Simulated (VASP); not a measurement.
# GaP (F-43m) in VASP: a series of runs

GaP is run at these levels: PBE; tasks: single point.

All numbers are computed with VASP 6.6.1; they aren't measurements. Logs are shortened: lines on timing, memory, paths and dates and some standing lists are left out, and cuts for length are marked.

**The experiment to reproduce.**

From “Stacking defects in GaP nanowires: Electronic structure and optical properties”, 2018, arxiv:1810.01194, for a bulk crystal of GaP at 10 K: band gap 2.34 eV (indirect).

The results are compared with them further down.

### 1 The cell of the first run

The structure is cubic, space group F-43m (No. 216). The conventional cell has a = 5.506 Å, b = 5.506 Å, c = 5.506 Å, α = 90.00°, β = 90.00°, γ = 90.00°. Ga (site symmetry -43m) has 4 P at 2.38 Å within 3.1 Å. Within 3.1 Å of P (site symmetry -43m) lie 4 Ga at 2.38 Å.

### 2 Single point, PBE

Input file INCAR:

```
PREC = Accurate
ENCUT = 500
EDIFF = 1E-6
ISMEAR = 0
SIGMA = 0.02
LREAL = F
LASPH = T
NELM = 120
ALGO = Normal
ISIF = 2
LWAVE = F
LCHARG = F
GGA = PE
NBANDS = 16
GGA_COMPAT = F
```

Input file KPOINTS:

```
regular mesh
0
Gamma
  8 8 8
```

Input file POSCAR:

```
GaP
1.0
    0.0000000000      2.7529801815      2.7529801815
    2.7529801815      0.0000000000      2.7529801815
    2.7529801815      2.7529801815      0.0000000000
Ga P
1 1
Direct
    0.0000000000      0.0000000000      0.0000000000
    0.2500000000      0.2500000000      0.2500000000
```

Potentials or basis: VASP PAW PBE potentials, release 64 (Ga_d, P).

On the command line:

```sh
> cat potpaw_PBE.64/Ga_d/POTCAR potpaw_PBE.64/P/POTCAR > POTCAR
> mpirun -np 1 vasp_std > vasp.out
```

OUTCAR:

```text
PREC = Accurate
   ENCUT = 500
   EDIFF = 1E-6
   ISMEAR = 0
   LREAL = F
   LASPH = T
   NELM = 120
   ISIF = 2
   GGA = PE

 ion  position               nearest neighbor table
   1  0.000  0.000  0.000-   2 2.38   2 2.38   2 2.38   2 2.38
   2  0.250  0.250  0.250-   1 2.38   1 2.38   1 2.38   1 2.38

  LATTYP: Found a face centered cubic cell.
 ALAT       =     5.5059603630

  Lattice vectors:

 A1 = (   0.0000000000,   2.7529801815,   2.7529801815)
 A2 = (   2.7529801815,   0.0000000000,   2.7529801815)
 A3 = (   2.7529801815,   2.7529801815,   0.0000000000)

Analysis of symmetry for initial positions (statically):
=====================================================================
 Subroutine PRICEL returns:
 Original cell was already a primitive cell.

 Routine SETGRP: Setting up the symmetry group for a
 face centered cubic supercell.

 Subroutine GETGRP returns: Found 24 space group operations
 (whereof 24 operations were pure point group operations)
 out of a pool of 48 trial point group operations.

The static configuration has the point symmetry T_d .

Analysis of symmetry for dynamics (positions and initial velocities):
=====================================================================
 Subroutine PRICEL returns:
 Original cell was already a primitive cell.

 Routine SETGRP: Setting up the symmetry group for a
 face centered cubic supercell.

 Subroutine GETGRP returns: Found 24 space group operations
 (whereof 24 operations were pure point group operations)
 out of a pool of 48 trial point group operations.

The dynamic configuration has the point symmetry T_d .

 Subroutine INISYM returns: Found 24 space group operations
 (whereof 24 operations are pure point group operations),
 and found     1 'primitive' translations

----------------------------------------------------------------------------------------

                                     Primitive cell

  volume of cell :      41.7291

  direct lattice vectors                    reciprocal lattice vectors
     0.000000000  2.752980181  2.752980181    -0.181621358  0.181621358  0.181621358
     2.752980181  0.000000000  2.752980181     0.181621358 -0.181621358  0.181621358
     2.752980181  2.752980181  0.000000000     0.181621358  0.181621358 -0.181621358

  length of vectors
     3.893301910  3.893301910  3.893301910     0.314577420  0.314577420  0.314577420

  position of ions in fractional coordinates (direct lattice)
     0.000000000  0.000000000  0.000000000
     0.250000000  0.250000000  0.250000000

  ion indices of the primitive-cell ions
   primitive index   ion index
                 1           1
                 2           2

----------------------------------------------------------------------------------------

 KPOINTS: regular mesh

Automatic generation of k-mesh.
 Grid dimensions read from file:
 generate k-points for:    8    8    8

 Generating k-lattice:

  Cartesian coordinates                     Fractional coordinates (reciprocal lattice)
    -0.022702670  0.022702670  0.022702670     0.125000000  0.000000000  0.000000000
     0.022702670 -0.022702670  0.022702670     0.000000000  0.125000000  0.000000000
     0.022702670  0.022702670 -0.022702670     0.000000000  0.000000000  0.125000000

  Length of vectors
     0.039322178  0.039322178  0.039322178

  Shift w.r.t. Gamma in fractional coordinates (k-lattice)
     0.000000000  0.000000000  0.000000000

 Subroutine IBZKPT returns following result:
 ===========================================

 Found     29 irreducible k-points:

 Following reciprocal coordinates:
            Coordinates               Weight
  0.000000  0.000000  0.000000      1.000000
  0.125000  0.000000  0.000000      8.000000
  0.250000  0.000000  0.000000      8.000000
  0.375000  0.000000  0.000000      8.000000
  0.500000  0.000000  0.000000      4.000000
  0.125000  0.125000  0.000000      6.000000
[... 16 lines left out ...]
  0.500000  0.250000  0.125000     48.000000
 -0.375000  0.250000  0.125000     24.000000
 [... further k-points ...]
   k-points           NKPTS =     29   k-points in BZ     NKDIM =     29   number of bands    NBANDS=     16
   number of dos      NEDOS =    301   number of ions     NIONS =      2
   total plane-waves  NPLWV =  21952
   dimension x,y,z NGX =    28 NGY =   28 NGZ =   28
   dimension x,y,z NGXF=    56 NGYF=   56 NGZF=   56
   ions per type =               1   1
   NGX,Y,Z   is equivalent  to a cutoff of  11.96, 11.96, 11.96 a.u.
   NGXF,Y,Z  is equivalent  to a cutoff of  23.91, 23.91, 23.91 a.u.
 SYSTEM =  unknown system
   PREC   = accura    normal or accurate (medium, high low for compatibility)
   ISTART =      0    job   : 0-new  1-cont  2-samecut
   ICHARG =      2    charge: 1-file 2-atom 10-const
   ISPIN  =      1    spin polarized calculation?
   LNONCOLLINEAR =      F non collinear calculations
   LSORBIT =      F    spin-orbit coupling
   LASPH  =      T    aspherical Exc in radial PAW
   ENCUT  =  500.0 eV  36.75 Ry    6.06 a.u.   7.10  7.10  7.10*2*pi/ulx,y,z
   NELM   =    120;   NELMIN=  2; NELMDL= -5     # of ELM steps
   EDIFF  = 0.1E-05   stopping-criterion for ELM
   LREAL  =      F    real-space projection
   EDIFFG = 0.1E-04   stopping-criterion for IOM
   NSW    =      0    number of steps for IOM
   IBRION =     -1    ionic relax: 0-MD 1-quasi-New 2-CG
   NFREE  =      0    steps in history (QN), initial steepest desc. (CG)
   ISIF   =      2    stress and relaxation
   ISYM   =      2    0-nonsym 1-usesym 2-fastsym
   POTIM  = 0.5000    time-step for ionic-motion
   TEBEG  =    0.0;   TEEND  =   0.0 temperature during run
   PSTRESS=    0.0 pullay stress
   NELECT =      18.0000    total number of electrons
   NUPDOWN=      -1.0000    fix difference up-down
   EMIN   =  10.00;   EMAX   =-10.00  energy-range for DOS
   EFERMI =   0.00;   METHOD = LEGACY
   ISMEAR =     0;   SIGMA  =   0.02  broadening in eV -4-tet -1-fermi 0-gaus
   EFERMI_NEDOS =   21; number of points for ismear=-14 and -15
   IALGO  =     38    algorithm
   IMIX   =      4    mixing-type and parameters
     AMIX     =   0.40;   BMIX     =  1.00
     AMIX_MAG =   1.60;   BMIX_MAG =  1.00
  volume/ion in A,a.u.               =      20.86       140.80
  Fermi-wavevector in a.u.,A,eV,Ry     =   1.236951  2.337499 20.817572  1.530048
  Thomas-Fermi vector in A             =   2.371539
   LORBIT       =      0    0 simple, 1 ext, 2 COOP (PROOUT), +10 PAW based schemes
   GGA     = PE    functional components
   LHFCALC =     F    Hartree Fock is set to
   AEXX    =    0.0000 exact exchange contribution
   IVDW    =     0    specifies the selected vdW correction
   LEPSILON=     F    determine dielectric tensor
   LRPA    =     F    only Hartree local field effects (RPA)
 non-spin polarized calculation
 Gauss-broadening in eV      SIGMA  =   0.02
  energy-cutoff  :      500.00
  volume of cell :       41.73
 maximum number of plane-waves:      1068
   NGX = 15   NGY = 15   NGZ = 15

 number of electron      18.0000009 magnetization

 Free energy of the ion-electron system (eV)
  ---------------------------------------------------
  ext. energy  EPLUGINS =         0.00000000
  ---------------------------------------------------
  free energy    TOTEN  =        -9.12545988 eV

  energy without entropy =       -9.12545988  energy(sigma->0) =       -9.12545988

 E-fermi :   4.5072     XC(G=0):  -9.6953

 val. band max:        4.3472438439   @ k =   0.0000   0.0000   0.0000
 cond. band min:       5.9233054622   @ k =   0.0000   0.0000   0.0000
 fundamental gap:      1.5760616182
 Fermi energy:         4.5072019872

 k-point     1 :       0.0000    0.0000    0.0000
  band No.  band energies     occupation
      1     -10.1558      2.00000
      2     -10.1558      2.00000
      3     -10.1558      2.00000
      4     -10.0650      2.00000
      5     -10.0650      2.00000
      6      -7.9202      2.00000
[... 8 lines left out ...]
     15      14.0922      0.00000
     16      14.0922      0.00000

 k-point     2 :       0.1250    0.0000    0.0000
  band No.  band energies     occupation
      1     -10.1676      2.00000
      2     -10.1515      2.00000
      3     -10.1515      2.00000
      4     -10.0651      2.00000
      5     -10.0651      2.00000
      6      -7.7259      2.00000
[... 8 lines left out ...]
     15      13.4866      0.00000
     16      13.9053      0.00000

 k-point     3 :       0.2500    0.0000    0.0000
  band No.  band energies     occupation
      1     -10.1939      2.00000
      2     -10.1425      2.00000
      3     -10.1425      2.00000
      4     -10.0639      2.00000
      5     -10.0639      2.00000
      6      -7.1757      2.00000
[... 8 lines left out ...]
     15      13.3025      0.00000
     16      14.1926      0.00000

 k-point     4 :       0.3750    0.0000    0.0000
  band No.  band energies     occupation
      1     -10.2181      2.00000
      2     -10.1355      2.00000
      3     -10.1355      2.00000
      4     -10.0605      2.00000
      5     -10.0605      2.00000
      6      -6.4129      2.00000
[... 8 lines left out ...]
     15      14.4578      0.00000
     16      14.4578      0.00000

 k-point     5 :       0.5000    0.0000    0.0000
  band No.  band energies     occupation
      1     -10.2277      2.00000
      2     -10.1333      2.00000
      3     -10.1333      2.00000
      4     -10.0584      2.00000
      5     -10.0584      2.00000
      6      -5.9524      2.00000
[... 8 lines left out ...]
     15      15.9359      0.00000
     16      15.9359      0.00000

 k-point     6 :       0.1250    0.1250    0.0000
  band No.  band energies     occupation
      1     -10.1754      2.00000
      2     -10.1475      2.00000
      3     -10.1475      2.00000
      4     -10.0687      2.00000
      5     -10.0622      2.00000
      6      -7.6613      2.00000
[... 8 lines left out ...]
     15      14.2591      0.00000
     16      14.3334      0.00000

 k-point     7 :       0.2500    0.1250    0.0000
  band No.  band energies     occupation
      1     -10.1964      2.00000
      2     -10.1398      2.00000
      3     -10.1380      2.00000
      4     -10.0713      2.00000
      5     -10.0595      2.00000
      6      -7.2281      2.00000
[... 8 lines left out ...]
     15      14.3289      0.00000
     16      15.3417      0.00000

 k-point     8 :       0.3750    0.1250    0.0000
  band No.  band energies     occupation
      1     -10.2175      2.00000
      2     -10.1338      2.00000
      3     -10.1301      2.00000
      4     -10.0697      2.00000
      5     -10.0570      2.00000
      6      -6.5180      2.00000
[... 8 lines left out ...]
     15      15.0836      0.00000
     16      15.1566      0.00000

 k-point     9 :       0.5000    0.1250    0.0000
  band No.  band energies     occupation
      1     -10.2291      2.00000
      2     -10.1311      2.00000
      3     -10.1274      2.00000
      4     -10.0644      2.00000
      5     -10.0572      2.00000
      6      -5.8747      2.00000
[... 8 lines left out ...]
     15      15.9373      0.00000
     16      16.1157      0.00000
[... 172 lines left out ...]
 k-point    19 :       0.5000    0.3750    0.0000
  band No.  band energies     occupation
      1     -10.2544      2.00000
      2     -10.1053      2.00000
      3     -10.1014      2.00000
      4     -10.0903      2.00000
      5     -10.0483      2.00000
      6      -5.2951      2.00000
[... 8 lines left out ...]
     15      16.2689      0.00000
     16      17.3584      0.00000

 k-point    20 :      -0.3750    0.3750    0.0000
  band No.  band energies     occupation
      1     -10.2470      2.00000
      2     -10.1142      2.00000
      3     -10.1051      2.00000
      4     -10.0819      2.00000
      5     -10.0539      2.00000
      6      -5.1311      2.00000
[... 8 lines left out ...]
     15      14.6963      0.00000
     16      18.7626      0.00000

 k-point    21 :       0.5000    0.5000    0.0000
  band No.  band energies     occupation
      1     -10.2618      2.00000
      2     -10.0970      2.00000
      3     -10.0969      2.00000
      4     -10.0964      2.00000
      5     -10.0455      2.00000
      6      -5.0938      2.00000
[... 8 lines left out ...]
     15      16.6774      0.00000
     16      17.2119      0.00000

 k-point    22 :       0.3750    0.2500    0.1250
  band No.  band energies     occupation
      1     -10.2151      2.00000
      2     -10.1316      2.00000
      3     -10.1281      2.00000
      4     -10.0745      2.00000
      5     -10.0569      2.00000
      6      -6.7070      2.00000
[... 8 lines left out ...]
     15      15.3489      0.00000
     16      16.5751      0.00000

 k-point    23 :       0.5000    0.2500    0.1250
  band No.  band energies     occupation
      1     -10.2291      2.00000
      2     -10.1283      2.00000
      3     -10.1198      2.00000
      4     -10.0726      2.00000
      5     -10.0569      2.00000
      6      -5.9899      2.00000
[... 8 lines left out ...]
     15      15.7262      0.00000
     16      17.0439      0.00000

 k-point    24 :      -0.3750    0.2500    0.1250
  band No.  band energies     occupation
      1     -10.2342      2.00000
      2     -10.1277      2.00000
      3     -10.1169      2.00000
      4     -10.0694      2.00000
      5     -10.0584      2.00000
      6      -5.5638      2.00000
[... 8 lines left out ...]
     15      16.2405      0.00000
     16      16.6815      0.00000

 [... further k-points ...]
[... 5 lines left out ...]
  --------------------------------------------------------------------------------------
  -------------------------------------------------------------------------------------
  Total       -0.0189939     -0.0189939     -0.0189939      0.0000000      0.0000000     -0.0000000
  in kB       -0.7292656     -0.7292656     -0.7292656      0.0000000      0.0000000     -0.0000000
  external PRESSURE =      -0.7292656 kB  Pullay stress =       0.0000000 kB

 VOLUME and BASIS-vectors are now :
 -----------------------------------------------------------------------------
  energy-cutoff  :      500.00
  volume of cell :       41.73
      direct lattice vectors                 reciprocal lattice vectors
     0.000000000  2.752980181  2.752980181    -0.181621358  0.181621358  0.181621358
     2.752980181  0.000000000  2.752980181     0.181621358 -0.181621358  0.181621358
     2.752980181  2.752980181  0.000000000     0.181621358  0.181621358 -0.181621358

 POSITION                                       TOTAL-FORCE (eV/Angst)
 -----------------------------------------------------------------------------------
      0.00000      0.00000      0.00000         0.000000     -0.000000     -0.000000
      1.37649      1.37649      1.37649        -0.000000      0.000000      0.000000
 -----------------------------------------------------------------------------------
    total drift:                                0.000001      0.000001      0.000001

  FREE ENERGIE OF THE ION-ELECTRON SYSTEM (eV)
  ---------------------------------------------------
  free  energy   TOTEN  =        -9.1254598806 eV

  energy  without entropy=       -9.1254598806  energy(sigma->0) =       -9.12545988
```

It took 14 s on 1 thread of Intel Xeon 8481C, shared host; peak memory 0.16 GiB.

What came out:

```yaml
Free_energy: -9.1255 eV
Pressure: -0.1 GPa
Band_gap_on_the_k_mesh: 1.58 eV
```

[end of part 1 of 2]
